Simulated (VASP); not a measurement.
Here is a VASP 6.6.1 calculation.

File INCAR:

```
SYSTEM = SnSe2
ALGO     = Normal         ! electronic algorithm
DIPOL    = 0.5 0.5 0.299
EDIFF    = 1E-7           ! SCF threshold, eV
ENCUT    = 520            ! plane-wave cutoff, eV
GGA      = PE             ! functional
IDIPOL   = 3            
ISIF     = 2              ! what is computed and relaxed
ISMEAR   = 0              ! smearing method
LASPH    = .TRUE.         ! aspherical terms in the spheres
LCHARG   = .FALSE.        ! write CHGCAR
LDIPOL   = .TRUE.       
LREAL    = .FALSE.        ! projectors in reciprocal space
LWAVE    = .FALSE.        ! write WAVECAR
NBANDS   = 20             ! bands
NELM     = 80             ! most SCF steps
PREC     = Accurate       ! precision mode
SIGMA    = 0.01           ! smearing width, eV
```

File KPOINTS:

```
k-points
0
G
  6 6 1
  0 0 0
```

The input POSCAR:

```
SnSe2
1.0
    3.8351924916      0.0000000000      0.0000000000
   -1.9175962458      3.3213741261      0.0000000000
    0.0000000000      0.0000000000     30.0650267632
Sn Se
1 2
Direct
    0.0000000000      0.0000000000      0.2993511388
    0.3333333333      0.6666666667      0.3516920296
    0.6666666667      0.3333333333      0.2470102480
```

Potentials or basis: VASP PAW PBE potentials, release 64 (Sn_d, Se).

Command:

```bash
$ cat potpaw_PBE.64/Sn_d/POTCAR potpaw_PBE.64/Se/POTCAR > POTCAR
$ mpirun -np 1 vasp_std > vasp.out
```

Task: Estimate the largest force.

Result: 0.313 eV/Å.

Task: What does it give for the band gap on the k mesh?

Result: 0.85 eV (least direct gap 1.16 eV).

Forces in eV/Å, atoms in the order of the input:
```
Sn   0.000  0.000  0.000
Se   0.000  0.000  0.313
Se   0.000  0.000 -0.313
```

Caveat: spin-orbit coupling is left out, which moves the levels of the heavy elements.

Cost: the PBE single point behind this (3 atoms in its input) took 55 s (wall time) on one MPI rank of Intel Xeon 6975P-C (Granite Rapids). The host was shared with other jobs, which can slow a run.
